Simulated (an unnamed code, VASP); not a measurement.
## One calculation of AlN, two programs

```xyz
4
Lattice="3.1067 0.0000 0.0000 -1.5533 2.6905 0.0000 0.0000 0.0000 4.9784" Properties=species:S:1:pos:R:3 pbc="T T T"
Al    0.0000    1.7936    0.0084
Al    1.5533    0.8968    2.4976
N     0.1155    1.9091    2.0237
N     1.5533    0.8968    4.3975
```

Alike in both runs: task single point; functional r2SCAN; k mesh 12 × 12 × 6; occupations gaussian, width 0.05 eV; no spin polarisation.

|  | VASP | unnamed code |
| --- | --- | --- |
| version | VASP 6.6.1 | unnamed code |
| potentials or method | VASP PAW PBE potentials, release 64 (Al, N) | scalar-relativistic, plane waves, PAW |
| plane-wave cutoff (eV) | 520 | 500 |
| valence electrons in the cell | 16 | 16 |

|  | VASP | unnamed code | unnamed code less VASP |
| --- | --- | --- | --- |
| gap on the k mesh at the Fermi level (eV) | 4.61 | 4.57 | -0.039 |
| least direct gap on the mesh (eV) | 4.61 | 4.57 | -0.039 |
| pressure (GPa) | 2.3 | 2.6 | +0.32 |
| traceless stress, the component that is largest in VASP (GPa) | 9.44 | 9.26 | -0.180 |
| rms of the force components (eV/Å) | 1.361 | 1.344 | -0.0173 |

VASP's potentials were made for PBE, not for r2SCAN. Atom by atom the forces differ by 0.018 eV/Å (rms over components).

How long it took:

|  | VASP | unnamed code |
| --- | --- | --- |
| wall time | not given | 35 s |
| run on | 1 core | 1 thread |
| processor | Intel Xeon 6975P-C (Granite Rapids) | Intel Xeon Platinum 8375C (Ice Lake) |
| launch command | `mpirun -np 1 vasp_std > vasp.out` | `dft run input.yaml --threads 1 --pin off --max-ram 2560MiB --backend cpu --events-out ev --progress --plain --runs-dir out` |

Each run was timed once on a shared host, so it is rough. A run may also have computed things that aren't shown. The unnamed code was a development build.
